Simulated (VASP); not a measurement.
# Cr (Pm-3m) in VASP: a series of runs, part 2 of 2

VASP 6.6.1.

## 4. Single point, PBE

This run uses another cell than the first one: it holds 1 atom, not 2.

INCAR

```
SYSTEM = Cr
ALGO = Normal
EDIFF = 1E-7
ENCUT = 520
GGA = PE
ISIF = 2
ISMEAR = -1
LASPH = .True.
LCHARG = .False.
LREAL = .False.
LWAVE = .False.
NBANDS = 12
NELM = 60
PREC = Accurate
SIGMA = 0.1
```

KPOINTS

```
k-points
0
Gamma
  13 13 13
  0 0 0
```

POSCAR

```
Cr
1.0
    2.3386903733      0.0000000000      0.0000000000
    0.0000000000      2.3386903733      0.0000000000
    0.0000000000      0.0000000000      2.3386903733
Cr
1
Direct
    0.0000000000      0.0000000000      0.0000000000
```

Started as:

```
> cat potpaw_PBE.64/Cr_pv/POTCAR > POTCAR
> mpirun -np 1 vasp_std > vasp.out
```

Wall time 11 s (1 thread of Intel Xeon 6975P-C, shared host); peak memory 0.13 GiB.

It converged, with:

```yaml
Free_energy: -8.5291 eV
Pressure: -0.2 GPa
Band_gap_on_the_k_mesh: zero (band 6 reaches 10.71 eV, above the bottom of band 7 at 9.19 eV)
```

Levels at points of the mesh, in eV from the Fermi level:
```tsv
k point	band 4	band 5	band 6	band 7	band 8	band 9
(0.00, 0.00, 0.00)	-7.36	-3.19	-3.19	2.45	2.45	2.45
```

Caveat: the run has no spin polarisation. Spin polarisation is off, so any magnetic state and its effect on volume and gap are missing.

## 5. Single point, PBE (volume scaled by 0.88)

INCAR

```
PREC = Accurate
ENCUT = 520
EDIFF = 1E-6
ISMEAR = -1
SIGMA = 0.1
LREAL = F
LASPH = T
NELM = 80
ALGO = Normal
ISIF = 2
LWAVE = F
LCHARG = F
GGA = PE
NBANDS = 12
```

KPOINTS

```
Automatic mesh
0
Gamma
  15 15 15
```

POSCAR

```
Cr
1.0
    2.2411294989      0.0000000000      0.0000000000
    0.0000000000      2.2411294989      0.0000000000
    0.0000000000      0.0000000000      2.2411294989
Cr
1
Direct
    0.0000000000      0.0000000000      0.0000000000
```

Started as:

```
> cat potpaw_PBE.64/Cr_pv/POTCAR > POTCAR
> mpirun -np 1 vasp_std > vasp.out
```

Run time: 11 s. Hardware: 1 thread of Intel Xeon 6975P-C, shared host; peak memory 0.13 GiB.

It converged, with:

```yaml
Free_energy: -8.3738 eV
Pressure: 32.2 GPa
Band_gap_on_the_k_mesh: zero (band 6 reaches 12.62 eV, above the bottom of band 7 at 10.59 eV)
```

Levels at points of the mesh, in eV from the Fermi level:
```csv
k point,band 2,band 3,band 4,band 5,band 6,band 7,band 8,band 9,band 10,band 11
"(0.00, 0.00, 0.00)",-42.34,-42.34,-7.81,-3.74,-3.74,2.93,2.93,2.93,7.65,21.28
```

Caveat: the cell differs from its parent crystal (volume scaled by 0.88); the run has no spin polarisation. Spin polarisation is off, so any magnetic state and its effect on volume and gap are missing.

## 6. Relaxation of cell and atoms, PBE

This run uses another cell than the first one: it holds 1 atom, not 2.

INCAR

```
ALGO = Normal
EDIFF = 1E-6
EDIFFG = -0.01
ENCUT = 600
GGA = PE
IBRION = 2
ISIF = 3
ISMEAR = -1
LASPH = True
LCHARG = False
LREAL = False
LWAVE = False
NELM = 80
NSW = 80
PREC = Accurate
SIGMA = 0.1
```

KPOINTS

```
k-points
0
Gamma
  13 13 13
```

POSCAR

```
Cr
1.0
    2.3484326893      0.0000000000      0.0000000000
    0.0000000000      2.3484326893      0.0000000000
    0.0000000000      0.0000000000      2.3484326893
Cr
1
Direct
    0.0000000000      0.0000000000      0.0000000000
```

Potentials or basis: VASP PAW PBE potentials, release 64 (Cr_pv).

Started as:

```
> cat potpaw_PBE.64/Cr_pv/POTCAR > POTCAR
> mpirun -np 1 vasp_std > vasp.out
```

OUTCAR:

```text
EDIFF = 1E-6
   EDIFFG = -0.01
   ENCUT = 600
   GGA = PE
   IBRION = 2
   ISIF = 3
   ISMEAR = -1
   LASPH = True
   LREAL = False
   NELM = 80
   NSW = 80
   PREC = Accurate

 ion  position               nearest neighbor table
   1  0.000  0.000  0.000-

  LATTYP: Found a simple cubic cell.
 ALAT       =     2.3484326893

  Lattice vectors:

 A1 = (   2.3484326893,   0.0000000000,   0.0000000000)
 A2 = (   0.0000000000,   2.3484326893,   0.0000000000)
 A3 = (   0.0000000000,   0.0000000000,   2.3484326893)

Analysis of symmetry for initial positions (statically):
=====================================================================
 Subroutine PRICEL returns:
 Original cell was already a primitive cell.

 Routine SETGRP: Setting up the symmetry group for a
 simple cubic supercell.

[... 246 lines left out ...]

 val. band max:        9.6557264683   @ k =   0.3846   0.1538   0.1538
 cond. band min:       9.7409591906   @ k =   0.3846   0.3077   0.1538
 fundamental gap:      0.0852327223
 Fermi energy:         9.6945778652

 k-point     1 :       0.0000    0.0000    0.0000
  band No.  band energies     occupation
      1     -32.8412      2.00000
      2     -32.8412      2.00000
      3     -32.8412      2.00000
      4       2.3283      2.00000
      5       6.5021      2.00000
      6       6.5021      2.00000
      7      12.1512      0.00000
      8      12.1512      0.00000
      9      12.1512      0.00000
     10      17.2134      0.00000
[... 287 lines left out ...]
 k-point    24 :       0.3846    0.3077    0.0000
  band No.  band energies     occupation
      1     -33.6523      2.00000
      2     -33.4334      2.00000
      3     -32.7013      2.00000
      4       6.0001      2.00000
      5       7.5396      2.00000
      6      10.3374      0.00322
      7      10.6721      0.00011
      8      11.0892      0.00000
      9      12.3167      0.00000
     10      17.2120      0.00000

 [... further k-points ...]
[... 5 lines left out ...]
  --------------------------------------------------------------------------------------
  -------------------------------------------------------------------------------------
  Total        0.0003769      0.0003769      0.0003769     -0.0000000      0.0000000      0.0000000
  in kB        0.0472589      0.0472589      0.0472589     -0.0000000      0.0000000      0.0000000
  external PRESSURE =       0.0472589 kB  Pullay stress =       0.0000000 kB
[... 16 lines left out ...]
  FREE ENERGIE OF THE ION-ELECTRON SYSTEM (eV)
  ---------------------------------------------------
  free  energy   TOTEN  =        -8.5290295983 eV

  energy  without entropy=       -8.4914554204  energy(sigma->0) =       -8.51024251

 reached required accuracy - stopping structural energy minimisation
```

Run time: 17 s. Hardware: 1 thread of Intel Xeon 6975P-C, shared host; peak memory 0.13 GiB.

What came out:

* Free energy: -8.5290 eV
* Relaxed volume: 12.78 Å³/atom
* Relaxed cell: a = 2.338 Å, b = 2.338 Å, c = 2.338 Å, α = 90.00°, β = 90.00°, γ = 90.00°
* Space group after relaxing (to 0.05 Å): Pm-3m (No. 221)
* Energy gained by relaxing: 1.4 meV/atom
* Ionic steps: 3
* Pressure after relaxing: 0.0 GPa
* Band gap on the k mesh: zero (band 6 reaches 10.72 eV, above the bottom of band 7 at 9.21 eV)

Step by step:
```tsv
step	energy change (eV)	largest force (eV/Å)	pressure (GPa)	volume (Å³)
1	0.0000	0.0000	-2.53	12.95
2	0.0006	0.0000	3.20	12.57
3	-0.0014	0.0000	0.00	12.78
```

Final structure:
```xyz
1
Lattice="2.3378 0.0000 0.0000 0.0000 2.3378 0.0000 0.0000 0.0000 2.3378" Properties=species:S:1:pos:R:3 pbc="T T T"
Cr    0.0000    0.0000    0.0000
```

Levels at points of the mesh, in eV from the Fermi level:
| k point | band 4 | band 5 | band 6 | band 7 | band 8 | band 9 |
| --- | --- | --- | --- | --- | --- | --- |
| (0.00, 0.00, 0.00) | -7.37 | -3.19 | -3.19 | 2.46 | 2.46 | 2.46 |

Caveat: the run has no spin polarisation. Spin polarisation is off, so any magnetic state and its effect on volume and gap are missing.

## 7. Overview

| task | spin | cell | k mesh | cutoff (eV) | smearing | gap on the mesh (eV) | pressure (GPa) | moment (μB) |
| --- | --- | --- | --- | --- | --- | --- | --- | --- |
| single point | collinear, antiferromagnetic start | a = 3.219 Å, angles 60.0°, 2 atoms | 13 × 13 × 13 | 520 | fermi-dirac 0.05 eV | none | 18.3 | 0.00 |
| single point | collinear, antiferromagnetic start | a = 3.310 Å, angles 60.0°, 2 atoms | 6 × 6 × 6 | 520 | fermi-dirac 0.1 eV | none | 0.5 | 0.00 |
| single point | off | a = 2.339 Å, 1 atom | 13 × 13 × 13 | 520 | fermi-dirac 0.1 eV | none | -0.2 | - |
| single point | off | a = 2.241 Å, 1 atom | 15 × 15 × 15 | 520 | fermi-dirac 0.1 eV | none | 32.2 | - |
| relaxation of cell and atoms | off | relaxed from a = 2.348 Å, 1 atom | 13 × 13 × 13 | 600 | fermi-dirac 0.1 eV | none | 0.0 | - |

Alike in all rows: level PBE; potentials or basis VASP PAW PBE potentials, release 64 (Cr_pv).

Caveats: some runs use coarse meshes.

Absolute energies hang on the potentials; compare differences alone.
